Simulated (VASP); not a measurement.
Set up this calculation in VASP 6.6.1, as the native input.

| Item | Value |
| --- | --- |
| Task | single point |
| Functional | r2SCAN |
| Potentials or basis | VASP PAW PBE potentials, release 64 (Ag, Cl) |
| Cutoff | 520 eV |
| k mesh | 6 × 6 × 6 |
| Occupations | gaussian, width 0.01 eV |
| Spin | no spin polarisation |
| Dipole correction | no |
| Further INCAR settings | ALGO = Normal; EDIFF = 1e-06; NBANDS = 26 |

Crystal: AgCl.

```
Ag Cl
1.0
     1.88159   -5.61097    0.00000
     1.88159    5.61097    0.00000
     0.00000    0.00000    3.98108
Ag Cl
2 2
Direct
  0.39578 0.60422 0.75000
  0.60422 0.39578 0.25000
  0.86592 0.13408 0.25000
  0.13408 0.86592 0.75000
```

These files were run (other wordings do the same):

POSCAR

```
AgCl
1.0
    1.8815888763     -5.6109709945      0.0000000000
    1.8815888763      5.6109709945      0.0000000000
    0.0000000000      0.0000000000      3.9810812755
Ag Cl
2 2
Direct
    0.3957763087      0.6042236913      0.7500000000
    0.6042236913      0.3957763087      0.2500000000
    0.8659209901      0.1340790099      0.2500000000
    0.1340790099      0.8659209901      0.7500000000
```

INCAR.step1

```
  ALGO = Normal
  EDIFF = 1E-4
  ENCUT = 520
  GGA = PE
  ISMEAR = 0
  LASPH = True
  LCHARG = False
  LREAL = False
  LWAVE = True
  NBANDS = 26
  NELM = 60
  PREC = Accurate
  SIGMA = 0.01
```

INCAR.step2

```
  ALGO = Normal
  EDIFF = 1E-6
  ENCUT = 520
  ISIF = 2
  ISMEAR = 0
  ISTART = 1
  LASPH = True
  LCHARG = True
  LELF = True
  LMIXTAU = True
  LREAL = False
  LVHAR = True
  LWAVE = False
  METAGGA = R2SCAN
  NBANDS = 26
  NELM = 60
  PREC = Accurate
  SIGMA = 0.01
```

KPOINTS

```
k-points
0
Gamma
  6 6 6
```

Potentials or basis: VASP PAW PBE potentials, release 64 (Ag, Cl).

Run with:

```console
$ cat potpaw_PBE.64/Ag/POTCAR potpaw_PBE.64/Cl/POTCAR > POTCAR
$ cp INCAR.step1 INCAR
$ mpirun -np 1 vasp_std > vasp.out
$ cp INCAR.step2 INCAR
$ mpirun -np 1 vasp_std > vasp.out
```

It gave:

```json
{
  "Pressure": "-1.6 GPa",
  "Largest force": "0.026 eV/Å",
  "Band gap on the k mesh": "0.96 eV (least direct gap 2.46 eV)"
}
```

Caveat: the PAW data sets were made with another functional, which shifts forces and pressure a little.

Run time: 7.1 min on 1 thread of Intel(R) Xeon(R) Platinum 8488C (Sapphire Rapids) (shared host), peak memory 0.33 GiB.
